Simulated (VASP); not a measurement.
A run of VASP 6.6.1 is set up as follows.

File INCAR:

```
SYSTEM = AlN
PREC = Accurate
ENCUT = 520
EDIFF = 1E-7
ISMEAR = -1
SIGMA = 0.05
LREAL = Auto
LASPH = .True.
NELM = 120
ALGO = Normal
ISIF = 2
LWAVE = .False.
LCHARG = .False.
GGA = PS
IBRION = 2
NSW = 100
EDIFFG = -0.03
ISYM = -1
GGA_COMPAT = .False.
NELMIN = 4
KPAR = 1
```

Contents of KPOINTS:

```
explicit points
1
Reciprocal
  0.25000000   0.25000000   0.25000000 1
```

POSCAR

```
AlN
1.0
    9.3414480000      0.0000000000      0.0000000000
    0.0000000000     10.7865750000      0.0000000000
    0.0000000000      0.0000000000      9.9670570000
Al N
47 47
Direct
    0.1677280000      0.0797370000      0.2478290000
    0.1660060000      0.0876410000      0.7470160000
    0.0025200000      0.3322080000      0.2501340000
    0.9995190000      0.3344270000      0.7458120000
    0.4975670000      0.0823750000      0.2488100000
    0.4994060000      0.0831020000      0.7472190000
    0.3343550000      0.3338570000      0.2475990000
    0.3297990000      0.3328280000      0.7459280000
    0.1648430000      0.5844260000      0.2464480000
    0.1656530000      0.5808080000      0.7468370000
    0.0007230000      0.8338360000      0.2487680000
    0.9983890000      0.8337880000      0.7485900000
    0.8322780000      0.0856660000      0.2471020000
    0.8325840000      0.0823220000      0.7472940000
    0.6673340000      0.3299470000      0.2500350000
    0.6664380000      0.3325080000      0.7475840000
    0.5049550000      0.5840800000      0.2482530000
    0.4996750000      0.5855630000      0.7481120000
    0.3325830000      0.8319760000      0.2477420000
    0.3323370000      0.8308630000      0.7504570000
    0.8331570000      0.5804480000      0.2437840000
    0.8342360000      0.5843100000      0.7483940000
    0.6699470000      0.8327070000      0.2487110000
    0.6673540000      0.8340190000      0.7493620000
    0.0000360000      0.1667250000      0.4982400000
    0.0031710000      0.1659110000      0.9948990000
    0.3304120000      0.1644000000      0.4980310000
    0.3342520000      0.1635620000      0.9993240000
    0.1666220000      0.4167500000      0.4954720000
    0.1673580000      0.4165710000      0.9970310000
    0.9978380000      0.6666950000      0.4976130000
    0.0031600000      0.6709750000      0.0003810000
    0.6642100000      0.1674120000      0.5003640000
    0.6675130000      0.1668560000      0.9987540000
    0.4989350000      0.4183660000      0.9981450000
    0.3334990000      0.6628910000      0.4987650000
    0.3335230000      0.6651960000      0.9997710000
    0.1652190000      0.9165650000      0.4961620000
    0.1672860000      0.9171030000      0.9986600000
    0.8365260000      0.4155680000      0.5034690000
    0.8327030000      0.4207480000      0.9990790000
    0.6618140000      0.6674830000      0.4979700000
    0.6687790000      0.6676990000      0.9997880000
    0.4979010000      0.9183680000      0.4996480000
    0.5001000000      0.9166020000      0.9994800000
    0.8333810000      0.9156380000      0.4964720000
    0.8333970000      0.9175470000      0.0001110000
    0.9986220000      0.1643570000      0.1879480000
    0.0001280000      0.1675600000      0.6890330000
    0.3310820000      0.1684990000      0.1889120000
    0.3345950000      0.1630920000      0.6867730000
    0.1689530000      0.4185090000      0.1918860000
    0.1646860000      0.4177420000      0.6919290000
    0.9985720000      0.6643900000      0.1910320000
    0.0012090000      0.6646890000      0.6878930000
    0.6637580000      0.1667820000      0.1889760000
    0.6665360000      0.1642820000      0.6904550000
    0.4998710000      0.4185200000      0.1928430000
    0.3332350000      0.6669340000      0.1880310000
    0.3323810000      0.6664400000      0.6846460000
    0.1664180000      0.9190260000      0.1897000000
    0.1712540000      0.9180630000      0.6889180000
    0.8359850000      0.4139070000      0.1852020000
    0.8301500000      0.4166570000      0.6905820000
    0.6680090000      0.6621000000      0.1850430000
    0.6695240000      0.6654920000      0.6903850000
    0.5001180000      0.9153030000      0.1868840000
    0.4987230000      0.9184460000      0.6915200000
    0.8328160000      0.9203860000      0.1920730000
    0.8384190000      0.9150970000      0.6927020000
    0.1662400000      0.0831970000      0.4416300000
    0.1667040000      0.0805310000      0.9413060000
    0.0029210000      0.3332380000      0.4391540000
    0.0005960000      0.3340410000      0.9396680000
    0.5022540000      0.0842820000      0.4386350000
    0.5026630000      0.0819820000      0.9365990000
    0.3341210000      0.3354500000      0.4368360000
    0.3317850000      0.3322030000      0.9404310000
    0.1683340000      0.5839220000      0.4392430000
    0.1685540000      0.5855720000      0.9401480000
    0.9963930000      0.8315490000      0.4404300000
    0.0025240000      0.8321470000      0.9390740000
    0.8354710000      0.0799640000      0.4433970000
    0.8310210000      0.0818410000      0.9403100000
    0.6644290000      0.3319360000      0.4382340000
    0.6680100000      0.3336390000      0.9366840000
    0.5004060000      0.5829060000      0.4415990000
    0.4988680000      0.5834740000      0.9431960000
    0.3342550000      0.8320110000      0.4390980000
    0.3313690000      0.8330640000      0.9408200000
    0.8348350000      0.5845170000      0.4380980000
    0.8318350000      0.5847370000      0.9381900000
    0.6688030000      0.8334190000      0.4406660000
    0.6645410000      0.8363130000      0.9367590000
```

Potentials or basis: VASP PAW PBE potentials, release 64 (Al, N).

Command:

```sh
$ cat potpaw_PBE.64/Al/POTCAR potpaw_PBE.64/N/POTCAR > POTCAR
$ mpirun -np 4 vasp_std > vasp.out
```

Q: Estimate the energy gained by relaxing.

A: 20.5 meV/atom.

Step by step:
| step | energy change (eV) | largest force (eV/Å) | pressure (GPa) |
| --- | --- | --- | --- |
| 1 | 0.0000 | 2.2443 | -0.21 |
| 2 | -1.2365 | 1.0164 | -0.02 |
| 3 | -1.4465 | 0.7655 | -0.24 |
| 4 | -1.6524 | 0.4821 | 0.03 |
| 5 | -1.6530 | 0.4741 | 0.04 |
| 6 | -1.7598 | 0.3830 | 0.26 |
| 7 | -1.7699 | 0.3750 | 0.36 |
| 8 | -1.8212 | 0.2452 | 0.51 |
| 9 | -1.8224 | 0.3292 | 0.55 |
| 10 | -1.8522 | 0.2058 | 0.67 |
| 11 | -1.8524 | 0.2079 | 0.69 |
| 12 | -1.8770 | 0.1706 | 0.79 |
| 13 | -1.8788 | 0.2308 | 0.83 |
| 14 | -1.8982 | 0.1329 | 0.93 |
| 15 | -1.8994 | 0.2080 | 0.96 |
| 16 | -1.9113 | 0.1203 | 1.01 |
| 17 | -1.9116 | 0.1459 | 1.01 |
| 18 | -1.9187 | 0.0778 | 1.02 |
| 19 | -1.9188 | 0.0888 | 1.03 |
| 20 | -1.9219 | 0.0604 | 1.03 |
| 21 | -1.9219 | 0.0579 | 1.03 |
| 22 | -1.9229 | 0.0325 | 1.02 |
| 23 | -1.9229 | 0.0305 | 1.02 |
| 24 | -1.9233 | 0.0236 | 1.02 |

Caveat: the PAW data sets were made with another functional, which shifts forces and pressure a little.

The PBEsol relaxation behind this (94 atoms in its input) took 26 min of wall time on 4 MPI ranks of Intel Xeon 6975P-C (Granite Rapids). The host was shared, so the time is rough.
